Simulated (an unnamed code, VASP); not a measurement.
Two plane-wave programs on CaF2

Contents of INCAR:

```
SYSTEM = CaF2
PREC = Accurate
ENCUT = 600
EDIFF = 1E-6
ISMEAR = 0
SIGMA = 0.05
LREAL = .FALSE.
LASPH = .TRUE.
NELM = 120
ALGO = Normal
ISIF = 2
LWAVE = .FALSE.
LCHARG = .TRUE.
GGA = PE
LELF = .TRUE.
LVHAR = .TRUE.
NBANDS = 19
GGA_COMPAT = .FALSE.
```

KPOINTS

```
regular mesh
0
G
  8 8 8
  0 0 0
```

The input POSCAR:

```
CaF2
1.0
    0.0000000000      2.7552183365      2.6725617864
    2.7552183365      0.0000000000      2.6725617864
    2.7552183365      2.7552183365      0.0000000000
Ca F
1 2
Direct
    0.0000000000      0.0000000000      0.0000000000
    0.2500000000      0.2500000000      0.2500000000
    0.7500000000      0.7500000000      0.7500000000
```

Input for the unnamed code:

```yaml
crystal:
  lattice:
    - [0.0, 2.7552183365, 2.6725617864]
    - [2.7552183365, 0.0, 2.6725617864]
    - [2.7552183365, 2.7552183365, 0.0]
  atoms:
    - { symbol: Ca, position: [0.0, 0.0, 0.0] }
    - { symbol: F, position: [0.25, 0.25, 0.25] }
    - { symbol: F, position: [0.75, 0.75, 0.75] }
basis:
  ecutwfc: 420
kpoints:
  mp_grid: { grid: [8, 8, 8] }
hamiltonian:
  xc: pbe
scf:
  occupations: { method: gaussian, width: 0.05 }
output:
  forces: true
  stress: true
  eigenvalues: true
```

Change from the starting cell: strain -0.0300 x Voigt [0, 0, 1, 0, 0, 0], atoms carried along.

Alike in both runs: task single point; functional PBE; k mesh 8 × 8 × 8; occupations gaussian, width 0.05 eV; no spin polarisation.

```csv
,VASP,unnamed code
version,VASP 6.6.1,unnamed code
potentials or method,"VASP PAW PBE potentials, release 64 (Ca_sv, F), cutoff 600 eV","scalar-relativistic, plane waves, PAW"
valence electrons in the cell,24,24
```

```csv
,VASP,unnamed code,unnamed code less VASP
gap on the k mesh at the Fermi level (eV),7.17,7.19,+0.020
least direct gap on the mesh (eV),7.40,7.42,+0.020
pressure (GPa),2.8,2.6,-0.24
"traceless stress, the component that is largest in VASP (GPa)",2.38,2.40,+0.021
```

Cost of the runs:

|  | unnamed code | VASP |
| --- | --- | --- |
| wall time | 2.1 s | not given |
| run on | 1 thread | 1 core |
| processor | AMD EPYC 7R43 (Zen 3) | Intel Xeon 8259CL |
| launch command | `dft run input.yaml --threads 1 --pin off --max-ram 2560MiB --backend cpu --events-out ev --progress --plain --runs-dir out` | `mpirun -np 1 vasp_std > vasp.out` |

Each time is that of a single run on a host shared with other jobs, which can slow it. A time includes anything else that the run computed. The unnamed code was a development build. These times show the scale of the cost.
